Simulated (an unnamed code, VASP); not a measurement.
One calculation of ZrAgAs, two programs

File POSCAR:

```
ZrAgAs
1.0
    0.0000000000      3.9078320000      0.0000000000
    3.9078320000      0.0000000000      0.0000000000
    1.9539160000      1.9539160000     -7.6254660000
Zr Ag As
2 2 2
Direct
    0.3209700000      0.3209700000      0.3580600000
    0.6790300000      0.6790300000      0.6419400000
    0.5000000000      0.0000000000      0.0000000000
    0.0000000000      0.5000000000      0.0000000000
    0.1302900000      0.1302900000      0.7394200000
    0.8697100000      0.8697100000      0.2605800000
```

INCAR.step1

```
SYSTEM = ZrAgAs
PREC = Accurate ; ENCUT = 520
ISMEAR = -1 ; SIGMA = 0.1425
LREAL = .False. ; LASPH = .True.
NELM = 60 ; NBANDS = 37
GGA = PE ; ALGO = Normal
EDIFF = 1E-4 ; LWAVE = .True.
LCHARG = .False.
```

File INCAR.step2:

```
SYSTEM = ZrAgAs
PREC = Accurate ; ENCUT = 520
EDIFF = 1E-6 ; ISMEAR = -1
SIGMA = 0.1425 ; LREAL = .False.
LASPH = .True. ; NELM = 60
ALGO = Normal ; ISIF = 2
LWAVE = .False. ; LCHARG = .False.
METAGGA = R2SCAN ; LMIXTAU = .True.
NBANDS = 37 ; ISTART = 1
```

KPOINTS

```
Automatic mesh
0
Gamma
  9 9 9
  0 0 0
```

Input for the unnamed code:

```yaml
crystal:
  lattice:
    - [0.0, 3.907832, 0.0]
    - [3.907832, 0.0, 0.0]
    - [1.953916, 1.953916, -7.625466]
  atoms:
    - { symbol: Zr, position: [0.32097, 0.32097, 0.35806] }
    - { symbol: Zr, position: [0.67903, 0.67903, 0.64194] }
    - { symbol: Ag, position: [0.5, 0.0, 0.0] }
    - { symbol: Ag, position: [0.0, 0.5, 0.0] }
    - { symbol: As, position: [0.13029, 0.13029, 0.73942] }
    - { symbol: As, position: [0.86971, 0.86971, 0.26058] }
  symmetry: { tolerance: 0.0003 }
kpoints:
  mp_grid: { grid: [9, 9, 9], shift: [0, 0, 0] }
  band_path:
    path:
      - [0.0, 0.0, 0.0]
      - [0.5, 0.5, 0.5]
      - [0.5, 0.5, 0.25]
      - [0.0, 0.5, 0.0]
      - [0.0, 0.0, 0.0]
      - [0.0, 0.0, -0.5]
      - [0.0, 0.46717165, -0.26641417]
      - [0.0, 0.53282835, 0.26641417]
      - [0.0, 0.0, 0.0]
      - [0.5, 0.5, 0.5]
      - [0.46717165, 0.53282835, 0.5]
    npoints: 6
magnetization:
  spin_polarized: false
scf:
  occupations: { method: fermi_dirac, width: 0.1425 }
  lower_state_search: "off"
  max_iter: 200
hamiltonian:
  pseudopotentials: { kind: paw }
  xc: r2scan
basis:
  ecutwfc: 500
  fft_grid_basis: typed
output:
  forces: true
  stress: true
  eigenvalues: true
  bader: true
  populations: true
  elf: true
  write_potential: true
  volumetric_format: npy
  dos:
    e_range: [-12, 8]
    de: 0.05
    projected: { site_lists: { Ag: [Ag], As: [As], Zr: [Zr] } }
checkpoint:
  read: saved_state
```

Alike in both runs: task single point; functional r2SCAN; k mesh 9 × 9 × 9; occupations fermi-dirac, width 0.1425 eV; no spin polarisation.

|  | VASP | unnamed code |
| --- | --- | --- |
| version | VASP 6.6.1 | unnamed code |
| potentials or method | VASP PAW PBE potentials, release 64 (Zr_sv, Ag, As) | PAW plane waves |
| plane-wave cutoff (eV) | 520 | 500 |
| valence electrons in the cell | 56 | 92 |

VASP gave:

```
pressure (GPa)                                                : -4.2
traceless stress, the component that is largest in VASP (GPa) : 0.03
rms of the force components (eV/Å)                            : 0.544
```

Problem. What did the unnamed code give for the same quantities?

Solution. Pressure (GPa): -4.2; traceless stress, the component that is largest in VASP (GPa): 0.09; rms of the force components (eV/Å): 0.544.

VASP's potentials were made for PBE, not for r2SCAN. Atom by atom the forces differ by 0.000 eV/Å (rms over components). VASP's potentials hold 56 valence electrons a cell and the unnamed code's 92, so a difference there can come from the potentials and not from the codes.
